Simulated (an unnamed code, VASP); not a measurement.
One calculation of AgI, two programs

```xyz
4
Lattice="4.6504 0.0000 0.0000 -2.3252 4.0274 0.0000 0.0000 0.0000 7.6190" Properties=species:S:1:pos:R:3 pbc="T T T"
I     0.0000    2.6849    3.8095
I     2.3252    1.3425    0.0000
Ag    0.0000    2.6849    0.9905
Ag    2.3252    1.3425    4.7999
```

Change from the starting cell: volume scaled by 1.04.

Alike in both runs: task single point; functional PBEsol; k mesh 7 × 7 × 4; occupations fermi-dirac, width 0.05 eV; no spin polarisation.

|  | VASP | unnamed code |
| --- | --- | --- |
| version | VASP 6.6.1 | unnamed code |
| potentials or method | VASP PAW PBE potentials, release 64 (I, Ag), cutoff 500 eV | all-electron LAPW, scalar-relativistic |

The unnamed code gave:

```
gap on the k mesh at the Fermi level (eV)                     : 1.24
least direct gap on the mesh (eV)                             : 1.24
pressure (GPa)                                                : -1.8
traceless stress, the component that is largest in VASP (GPa) : 0.20
rms of the force components (eV/Å)                            : 0.039
```

**Question.** Which values does VASP return?

**Answer.** gap on the k mesh at the Fermi level (eV): 1.24; least direct gap on the mesh (eV): 1.24; pressure (GPa): -1.8; traceless stress, the component that is largest in VASP (GPa): 0.20; rms of the force components (eV/Å): 0.038.

VASP's potentials were made for PBE, not for PBEsol. Atom by atom the forces differ by 0.000 eV/Å (rms over components). The unnamed code ran all-electron here, and VASP with PAW potentials.

Neither program's run includes spin-orbit coupling.

Cost of the runs:

- unnamed code: 33 s of wall time on 2 threads of an Arm Neoverse V2, started by `dft run input.yaml --threads 2 --pin off --max-ram 6144MiB --backend cpu --events-out ev --progress --plain --runs-dir out`.

Each time is that of a single run on a shared host, so it is rough. A run may also have computed things that aren't shown. The unnamed code was a development build.
